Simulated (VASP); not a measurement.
Here is a VASP 6.6.1 calculation.

The input INCAR:

```
SYSTEM = Be
  PREC = Accurate
  ENCUT = 520
  EDIFF = 1E-6
  ISMEAR = -1
  SIGMA = 0.05
  LREAL = .False.
  LASPH = .True.
  NELM = 100
  ALGO = Normal
  ISIF = 2
  LWAVE = .False.
  LCHARG = .False.
  GGA = PS
  NBANDS = 9
```

KPOINTS

```
regular mesh
0
Gamma
  25 25 14
  0 0 0
```

File POSCAR:

```
Be
1.0
    2.2540644395      0.0000000000      0.0000000000
   -1.1270322198      1.9520770664      0.0000000000
    0.0000000000      0.0000000000      3.5608162116
Be
2
Direct
    0.3333333333      0.6666666667      0.2500000000
    0.6666666667      0.3333333333      0.7500000000
```

Potentials or basis: VASP PAW PBE potentials, release 64 (Be).

Command:

```bash
$ cat potpaw_PBE.64/Be/POTCAR > POTCAR
$ mpirun -np 1 vasp_std > vasp.out
```

(1) Predict the pressure.

(2) What does it give for the band gap on the k mesh?

Answers

(1) 0.4 GPa.

(2) zero (bands 2 and 3 overlap by 1.79 eV).

Caveat: the PAW data sets were made with another functional, which shifts forces and pressure a little.

The PBEsol single point behind this (2 atoms in its input) needed 31 s of wall time on one MPI rank of Intel Xeon Platinum 8488C (Sapphire Rapids). The host was shared with other jobs, which can slow a run.
